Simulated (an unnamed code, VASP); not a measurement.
**One calculation of Ti2P3, two programs**

```
Ti P
1.0
     1.72136    0.99383    7.97937
    -1.72136    0.99383    7.97937
     0.00000   -1.98765    7.97937
Ti P
2 3
Cartesian
  0.0000 0.0000 9.5752
  0.0000 0.0000 14.3629
  0.0000 0.0000 0.0000
  0.0000 0.0000 5.0150
  0.0000 0.0000 18.9231
```

Alike in both runs: task single point; functional PBE; k mesh 6 × 6 × 6; occupations gaussian, width 0.1 eV; no spin polarisation.

```csv
,VASP,unnamed code
version,VASP 6.6.1,unnamed code
potentials or method,"VASP PAW PBE potentials, release 64 (Ti_sv, P)","scalar-relativistic, plane waves, PAW"
plane-wave cutoff (eV),520,420
valence electrons in the cell,39,39
```

The unnamed code gave:

| Property | Result |
| --- | --- |
| gap on the k mesh at the Fermi level (eV) | none |
| pressure (GPa) | 2.1 |
| traceless stress, the component that is largest in VASP (GPa) | 3.09 |
| rms of the force components (eV/Å) | 0.756 |

Problem. What did VASP give for the same quantities?

Solution. gap on the k mesh at the Fermi level (eV): none; pressure (GPa): 2.1; traceless stress, the component that is largest in VASP (GPa): 3.11; rms of the force components (eV/Å): 0.758.

Atom by atom the forces differ by 0.002 eV/Å (rms over components). A gap of «none» marks a metal or a gap that the smearing closes. With one functional, cell and mesh, what is left measures potentials, basis and numerics.

How long it took:

- unnamed code: 3.4 s of wall time on 1 thread of an Arm Neoverse V2, started by `dft run input.yaml --threads 1 --pin off --max-ram 2560MiB --backend cpu --events-out ev --progress --plain --runs-dir out`.

Each run was timed once on a shared host, so it is rough. A time includes anything else that the run computed. The unnamed code was a development build. These times show the scale of the cost.
